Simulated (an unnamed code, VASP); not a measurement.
# One calculation of TiO, two programs

The input INCAR:

```
SYSTEM = TiO
  PREC = Accurate
  ENCUT = 520
  EDIFF = 1E-6
  ISMEAR = 0
  SIGMA = 0.1
  LREAL = .False.
  LASPH = .True.
  NELM = 100
  ALGO = Normal
  ISIF = 2
  LWAVE = .False.
  LCHARG = .False.
  GGA = PS
  NBANDS = 26
```

File KPOINTS:

```
Automatic mesh
0
Gamma
  4 4 2
  0 0 0
```

The input POSCAR:

```
TiO
1.0
    2.8514707066     -0.0186689576      0.0252839089
   -1.4419031449      2.5007213170     -0.0140188111
    0.0493645122     -0.0031040501      5.6366670166
Ti O
2 2
Direct
    0.3630438548      0.6707408381      0.2568738809
    0.6864664936      0.3345497843      0.7217019283
    0.0198768609      0.0681682329     -0.0084931828
    0.0579966001      0.0243690062      0.4966656685
```

Input for the unnamed code:

```yaml
crystal:
  lattice:
    - [2.8514707066, -0.0186689576, 0.0252839089]
    - [-1.4419031449, 2.500721317, -0.0140188111]
    - [0.0493645122, -0.0031040501, 5.6366670166]
  atoms:
    - { symbol: Ti, position: [0.3630438548, 0.6707408381, 0.2568738809] }
    - { symbol: Ti, position: [0.6864664936, 0.3345497843, 0.7217019283] }
    - { symbol: O, position: [0.0198768609, 0.0681682329, -0.0084931828] }
    - { symbol: O, position: [0.0579966001, 0.0243690062, 0.4966656685] }
basis:
  ecutwfc: 420
kpoints:
  mp_grid: { grid: [4, 4, 2] }
hamiltonian:
  xc: pbesol
scf:
  occupations: { method: gaussian, width: 0.1 }
output:
  forces: true
  stress: true
  eigenvalues: true
```

Change from the starting cell: kmesh displaced: [4, 4, 2] Gamma-centred.

Alike in both runs: task single point; functional PBEsol; k mesh 4 × 4 × 2; occupations gaussian, width 0.1 eV; no spin polarisation.

|  | VASP | unnamed code |
| --- | --- | --- |
| version | VASP 6.6.1 | unnamed code |
| potentials or method | VASP PAW PBE potentials, release 64 (Ti_sv, O), cutoff 520 eV | scalar-relativistic, plane waves, PAW |
| valence electrons in the cell | 36 | 36 |

VASP gave:

* gap on the k mesh at the Fermi level (eV): none
* pressure (GPa): -9.2
* traceless stress, the component that is largest in VASP (GPa): -6.16
* rms of the force components (eV/Å): 1.011

Q: Which values does the unnamed code return?

A: gap on the k mesh at the Fermi level (eV): none; pressure (GPa): -9.8; traceless stress, the component that is largest in VASP (GPa): -6.24; rms of the force components (eV/Å): 1.000.

VASP's potentials were made for PBE, not for PBEsol. Atom by atom the forces differ by 0.012 eV/Å (rms over components). A gap of «none» marks a metal or a gap that the smearing closes. With one functional, cell and mesh, what is left measures potentials, basis and numerics.

The k mesh is coarse, so the values compare programs but aren't converged.

How long it took:

- unnamed code: 2.2 s of wall time on 1 thread of an Intel Xeon Platinum 8259CL (Skylake/Cascade Lake), started by `dft run input.yaml --threads 1 --pin off --max-ram 2560MiB --backend cpu --events-out ev --progress --plain --runs-dir out`.

Each run was timed once on a host shared with other jobs, which can slow it. A time includes anything else that the run computed. The unnamed code was a development build.
